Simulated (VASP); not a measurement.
The system is CdSe.

```
Cd Se
1.0
     0.00000    3.07027    3.07027
     3.07027    0.00000    3.07027
     3.07027    3.07027    0.00000
Cd Se
1 1
Direct
  0.00000 0.00000 0.00000
  0.25000 0.25000 0.25000
```

Program: VASP 6.6.1. Alike in all runs: task single point; potentials or basis VASP PAW PBE potentials, release 64 (Cd, Se); no spin polarisation; cell as given; k mesh 4 × 4 × 4; smearing gaussian 0.01 eV.

Q: Order these runs on this cell by their band gap on the k mesh, lowest first.
A. level PBE0; cutoff (eV) 400; grid for exact exchange (PRECFOCK) Normal; share of exact exchange 0.25
B. level B3LYP; cutoff (eV) 400; grid for exact exchange (PRECFOCK) Normal; share of exact exchange 0.2
C. level PBE; cutoff (eV) 500

A: C (0.53 eV), B (1.78 eV), A (2.18 eV).

Caveats: all runs use coarse meshes; semilocal functionals underestimate gaps, and a narrow one can read as zero (at least some runs).

Wall times with 2 atoms in the input: PBE single point, 14 s; B3LYP single point, 7.4 min; PBE0 single point, 8.6 min. They ran on one MPI rank of Intel Xeon Platinum 8259CL (Skylake/Cascade Lake). The times give a sense of scale, and aren't a controlled comparison. The hosts were shared with other jobs.
